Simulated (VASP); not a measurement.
# PtSeO in VASP: settings compared, part 2 of 2

VASP 6.6.1. Earlier steps stand in the parts before.

**4. Single point, PBE**

This run uses another cell than the first one.

The input, INCAR:

```
SYSTEM = PtSeO
  PREC = Accurate
  ENCUT = 520
  EDIFF = 1E-7
  ISMEAR = -1
  SIGMA = 0.02
  LREAL = .False.
  LASPH = .True.
  NELM = 60
  ALGO = Normal
  ISIF = 2
  LWAVE = .False.
  LCHARG = .False.
  LDIPOL = .True.
  IDIPOL = 3
  DIPOL = 0.5 0.5 0.307
  GGA = PE
  NBANDS = 18
```

The input, KPOINTS:

```
regular mesh
0
Gamma
  12 12 1
  0 0 0
```

The input, POSCAR:

```
PtSeO
1.0
    3.4379106361      0.0000000000      0.0000000000
   -1.7189553180      2.9773179468      0.0000000000
    0.0000000000      0.0000000000     29.2963762120
Pt O Se
1 1 1
Direct
    0.0000000000      0.0000000000      0.3114578408
    0.3333333333      0.6666666667      0.3434677103
    0.6666666667      0.3333333333      0.2666901398
```

Potentials or basis: VASP PAW PBE potentials, release 64 (Pt, O, Se).

Launch:

```console
$ cat potpaw_PBE.64/Pt/POTCAR potpaw_PBE.64/O/POTCAR potpaw_PBE.64/Se/POTCAR > POTCAR
$ mpirun -np 1 vasp_std > vasp.out
```

OUTCAR:

```text
SYSTEM = PtSeO
   PREC = Accurate
   ENCUT = 520
   EDIFF = 1E-7
   ISMEAR = -1
   LREAL = .False.
   LASPH = .True.
   NELM = 60
   ISIF = 2
   GGA = PE

 ion  position               nearest neighbor table
   1  0.000  0.000  0.311-   2 2.20   2 2.20   2 2.20   3 2.38   3 2.38   3 2.38
   2  0.333  0.667  0.343-   1 2.20   1 2.20   1 2.20
   3  0.667  0.333  0.267-   1 2.38   1 2.38   1 2.38

  LATTYP: Found a hexagonal cell.
 ALAT       =     3.4379106361
 C/A-ratio  =     8.5215642037

  Lattice vectors:

 A1 = (   3.4379106361,   0.0000000000,   0.0000000000)
 A2 = (  -1.7189553180,   2.9773179468,   0.0000000000)
 A3 = (   0.0000000000,   0.0000000000,  29.2963762120)

Analysis of symmetry for initial positions (statically):
=====================================================================
 Subroutine PRICEL returns:
 Original cell was already a primitive cell.

 Routine SETGRP: Setting up the symmetry group for a
 hexagonal supercell.

 Subroutine GETGRP returns: Found  6 space group operations
 (whereof  6 operations were pure point group operations)
 out of a pool of 24 trial point group operations.

The static configuration has the point symmetry C_3v.

Analysis of symmetry for dynamics (positions and initial velocities):
=====================================================================
 Subroutine PRICEL returns:
 Original cell was already a primitive cell.

 Routine SETGRP: Setting up the symmetry group for a
 hexagonal supercell.

 Subroutine GETGRP returns: Found  6 space group operations
 (whereof  6 operations were pure point group operations)
 out of a pool of 24 trial point group operations.

The dynamic configuration has the point symmetry C_3v.

 Subroutine INISYM returns: Found  6 space group operations
 (whereof  6 operations are pure point group operations),
 and found     1 'primitive' translations

[... 114 lines left out ...]
   LORBIT       =      0    0 simple, 1 ext, 2 COOP (PROOUT), +10 PAW based schemes
   GGA     = PE    functional components
   LHFCALC =     F    Hartree Fock is set to
   AEXX    =    0.0000 exact exchange contribution
   IVDW    =     0    specifies the selected vdW correction
   LEPSILON=     F    determine dielectric tensor
   LRPA    =     F    only Hartree local field effects (RPA)
 non-spin polarized calculation
  energy-cutoff  :      520.00
  volume of cell :      299.87
 maximum number of plane-waves:      8131
 NGX is ok and might be reduce to    28
   NGX = 13   NGY = 13   NGZ =109

 number of electron      21.9999999 magnetization

 dipolmoment           0.000000      0.000000      0.156494 electrons x Angstroem

 Free energy of the ion-electron system (eV)
  ---------------------------------------------------
  ext. energy  EPLUGINS =         0.00000000
  ---------------------------------------------------
  free energy    TOTEN  =       -15.21209389 eV

  energy without entropy =      -15.21209389  energy(sigma->0) =      -15.21209389

 E-fermi :  -3.9496     XC(G=0):  -2.1293

 val. band max:       -4.3797129607   @ k =   0.1667   0.0833   0.0000
 cond. band min:      -3.5713051163   @ k =   0.3333   0.3333   0.0000
 fundamental gap:      0.8084078443
 Fermi energy:        -3.9495579380

 k-point     1 :       0.0000    0.0000    0.0000
  band No.  band energies     occupation
      1     -21.7161      2.00000
      2     -18.5925      2.00000
      3     -10.2779      2.00000
      4     -10.2779      2.00000
      5     -10.0145      2.00000
      6      -7.3348      2.00000
[... 376 lines left out ...]
      5      -9.0964      2.00000
      6      -8.4134      2.00000
[... 10 lines left out ...]
     17       4.9986      0.00000
     18       6.0681      0.00000

------------------------ aborting loop because EDIFF is reached ----------------------------------------

 vacuum level on the upper side and lower side of the slab       (xc-potential included)         1.259        -1.460

  FORCE on cell =-STRESS in cart. coord.  units (eV):
  Direction    XX          YY          ZZ          XY          YZ          ZX
  --------------------------------------------------------------------------------------
  -------------------------------------------------------------------------------------
  Total        1.4774395      1.4774395      0.6759971      0.0000000      0.0000000      0.0000000
  in kB        7.8938085      7.8938085      3.6117834      0.0000000      0.0000000      0.0000000
  external PRESSURE =       6.4664668 kB  Pullay stress =       0.0000000 kB

 VOLUME and BASIS-vectors are now :
 -----------------------------------------------------------------------------
  energy-cutoff  :      520.00
  volume of cell :      299.87
      direct lattice vectors                 reciprocal lattice vectors
     3.437910636  0.000000000  0.000000000     0.290874344  0.167936381  0.000000000
    -1.718955318  2.977317947  0.000000000     0.000000000  0.335872761  0.000000000
     0.000000000  0.000000000 29.296376212     0.000000000  0.000000000  0.034133914

 POSITION                                       TOTAL-FORCE (eV/Angst)
 -----------------------------------------------------------------------------------
      0.00000      0.00000      9.12459        -0.000000      0.000000      0.054523
     -0.00000      1.98488     10.06236         0.000000     -0.000000      0.281435
      1.71896      0.99244      7.81305        -0.000000      0.000000     -0.335958
 -----------------------------------------------------------------------------------
    total drift:                                0.000000     -0.000000     -0.000151

  FREE ENERGIE OF THE ION-ELECTRON SYSTEM (eV)
  ---------------------------------------------------
  free  energy   TOTEN  =       -15.2120938853 eV

  energy  without entropy=      -15.2120938852  energy(sigma->0) =      -15.21209389

 vacuum level on the upper side and lower side of the slab         3.147         0.377
```

OSZICAR:

```text
N       E                     dE             d eps       ncg     rms          rms(c)
DAV:   1     0.187943142207E+03    0.18794E+03   -0.72432E+03   684   0.871E+02
DAV:   2     0.578320374823E+01   -0.18216E+03   -0.17046E+03  1128   0.174E+02
DAV:   3    -0.179752194304E+02   -0.23758E+02   -0.23531E+02   820   0.809E+01
[... 18 lines left out ...]
DAV:  22    -0.152120924094E+02   -0.11704E-05   -0.42718E-08   670   0.114E-03    0.223E-04
DAV:  23    -0.152120933977E+02   -0.98833E-06   -0.22864E-08   620   0.636E-04    0.110E-04
DAV:  24    -0.152120936705E+02   -0.27284E-06   -0.45337E-09   656   0.297E-04    0.659E-05
DAV:  25    -0.152120938645E+02   -0.19399E-06   -0.35851E-09   602   0.230E-04    0.558E-05
DAV:  26    -0.152120938853E+02   -0.20799E-07   -0.73484E-11   672   0.120E-04
   1 F= -.15212094E+02 E0= -.15212094E+02  d E =-.121377E-09
```

It took 6.1 min on 1 thread of Intel Xeon 8259CL, shared host; peak memory 0.51 GiB.

Results:

| Property | Result |
| --- | --- |
| Free energy | -15.2121 eV |
| Largest force | 0.336 eV/Å |
| Band gap on the k mesh | 0.81 eV (least direct gap 1.19 eV) |

Forces in eV/Å, atoms in the order of the input:
```
Pt   0.000  0.000  0.055
O    0.000  0.000  0.281
Se   0.000  0.000 -0.336
```

Caveat: spin-orbit coupling is left out, which moves the levels of the heavy elements.

**5. Summary**

| level | cell | k mesh | smearing | grid for exact exchange (PRECFOCK) | share of exact exchange | screening parameter | gap on the mesh (eV) | largest force (eV/Å) |
| --- | --- | --- | --- | --- | --- | --- | --- | --- |
| HSE06 | a = 3.266, b = 3.266, c = 29.296 Å, angles 90.0, 90.0, 120.0°, 3 atoms, atomic positions A | 6 × 6 × 1 | gaussian 0.01 eV | Normal | 0.25 | 0.2079 1/Å | 1.68 | 0.44 |
| PBE | a = 3.266, b = 3.266, c = 29.296 Å, angles 90.0, 90.0, 120.0°, 3 atoms, atomic positions A | 12 × 12 × 1 | fermi-dirac 0.02 eV | - | - | - | 0.65 | 0.49 |
| PBE | a = 3.438, b = 3.438, c = 29.296 Å, angles 90.0, 90.0, 120.0°, 3 atoms, atomic positions B | 12 × 12 × 1 | fermi-dirac 0.02 eV | - | - | - | 0.81 | 0.34 |

Alike in all rows: task single point; potentials or basis VASP PAW PBE potentials, release 64 (Pt, O, Se); no spin polarisation; cutoff (eV) 520.

Caveats: spin-orbit coupling is left out, which moves the levels of the heavy elements; the PAW data sets were made with another functional, which shifts forces and pressure a little (at least some runs).

Absolute energies hang on the potentials; compare differences alone.
